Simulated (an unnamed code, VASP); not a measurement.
# FePt in VASP and in the unnamed code

```
CELL_PARAMETERS angstrom
2.72350 0.00000 0.00000
0.00000 2.72350 0.00000
0.00000 0.00000 3.72000
ATOMIC_POSITIONS crystal
Pt 0.50000 0.50000 0.50000
Fe 0.00000 0.00000 0.00000
```

Alike in both runs: functional LDA; k mesh 6 × 6 × 4; occupations fermi-dirac, width 0.05 eV; collinear spin.

```csv
,VASP,unnamed code
version,VASP 6.6.1,unnamed code
potentials or method,"VASP PAW LDA potentials, release 64 (Pt_sv_GW, Fe_sv)",unnamed-code PAW
plane-wave cutoff (eV),690,420
valence electrons in the cell,34,34
task,single point,projected density of states
```

```csv
,VASP,unnamed code,unnamed code less VASP
gap on the k mesh at the Fermi level (eV),none,none,-
pressure (GPa),-13.4,-12.9,+0.45
"traceless stress, the component that is largest in VASP (GPa)",3.10,3.17,+0.073
net moment per atom (μB),1.62,1.63,+0.010
size of the moment on the site where the two differ most (μB),2.72,2.87,+0.148
```

LDA's correlation is that of Perdew and Zunger in VASP and of Perdew and Wang (1992) in the unnamed code. Site moments also hang on the region over which each program counts them. A gap of «none» marks a metal or a gap that the smearing closes.

The k mesh is coarse, so the values compare programs but aren't converged. Spin-orbit coupling is off throughout.

Time and hardware:

- unnamed code: 4.3 s of wall time on 2 threads of an Intel Xeon Platinum 8488C (Sapphire Rapids), started by `dft run input.yaml --threads 2 --pin off --max-ram 5632MiB --backend cpu --events-out ev --progress --plain --runs-dir out`.

Each time is that of a single run on a host shared with other jobs, which can slow it. A time includes anything else that the run computed. The unnamed code was a development build.
